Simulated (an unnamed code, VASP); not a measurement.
TeO: VASP beside the unnamed code

The input INCAR:

```
SYSTEM = TeO
ALGO = Normal
EDIFF = 1E-7
EDIFFG = -0.04
ENCUT = 600
GGA = PE
GGA_COMPAT = .FALSE.
IBRION = 2
ISIF = 3
ISMEAR = 0
LASPH = .TRUE.
LCHARG = .FALSE.
LREAL = .FALSE.
LWAVE = .FALSE.
NELM = 120
NELMIN = 4
NSW = 90
PREC = Accurate
SIGMA = 0.1
```

The input KPOINTS:

```
k-points
0
G
  6 6 4
  0 0 0
```

The input POSCAR:

```
TeO
1.0
    2.9454797902     -2.1524006939      0.0000000000
    2.9454797902      2.1524006939      0.0000000000
   -1.0691317489      0.0000000000      6.3615747663
Te O
2 2
Direct
    0.0000000000      0.5000000000      0.0000000000
    0.5000000000      0.0000000000      0.5000000000
    0.5816000000      0.4184000000      0.2500000000
    0.4184000000      0.5816000000      0.7500000000
```

Input for the unnamed code:

```yaml
crystal:
  lattice:
    - [2.9454797902, -2.1524006939, 0.0]
    - [2.9454797902, 2.1524006939, 0.0]
    - [-1.0691317489, 0.0, 6.3615747663]
  atoms:
    - { symbol: Te, position: [0.0, 0.5, 0.0] }
    - { symbol: Te, position: [0.5, 0.0, 0.5] }
    - { symbol: O, position: [0.5816, 0.4184, 0.25] }
    - { symbol: O, position: [0.4184, 0.5816, 0.75] }
basis:
  ecutwfc: 420
kpoints:
  mp_grid: { grid: [6, 6, 4] }
hamiltonian:
  xc: pbe
scf:
  occupations: { method: gaussian, width: 0.1 }
  lower_state_search: "off"
output:
  forces: true
  stress: true
  eigenvalues: true
relax:
  adjacent_minimum: "off"
  f_tol: 0.04
  max_steps: 70
  cell: { stress_tol: 0.4 }
```

Alike in both runs: task relaxation of cell and atoms; functional PBE; k mesh 6 × 6 × 4; occupations gaussian, width 0.1 eV; no spin polarisation.

```csv
,VASP,unnamed code
version,VASP 6.6.1,unnamed code
potentials or method,"VASP PAW PBE potentials, release 64 (Te, O), cutoff 600 eV","scalar-relativistic, plane waves, PAW"
valence electrons in the cell,24,44
```

```tsv
	VASP	unnamed code	unnamed code less VASP
gap on the k mesh at the Fermi level, each at its own relaxed structure (eV)	none	none	-
relaxed volume (Å³/atom)	17.79	17.93	+0.140
relaxed length of the cell vector where the two differ most (Å)	5.540	5.566	+0.0263
```

A gap of «none» marks a metal or a gap that the smearing closes. VASP's potentials hold 24 valence electrons a cell and the unnamed code's 44, so a difference there can come from the potentials and not from the codes.

Spin-orbit coupling is off throughout.

Time and hardware:

|  | VASP | unnamed code |
| --- | --- | --- |
| wall time | not given | 39 s |
| run on | 1 core | 1 thread |
| processor | Intel Xeon 8259CL | Arm Neoverse V1 |
| launch command | `mpirun -np 1 vasp_std > vasp.out` | `dft run input.yaml --threads 1 --pin off --max-ram 2560MiB --backend cpu --events-out ev --progress --plain --runs-dir out` |

Each time is that of a single run on a shared host, so it is rough. The unnamed code's time covers its whole relaxation, of 6 steps. The unnamed code was a development build.
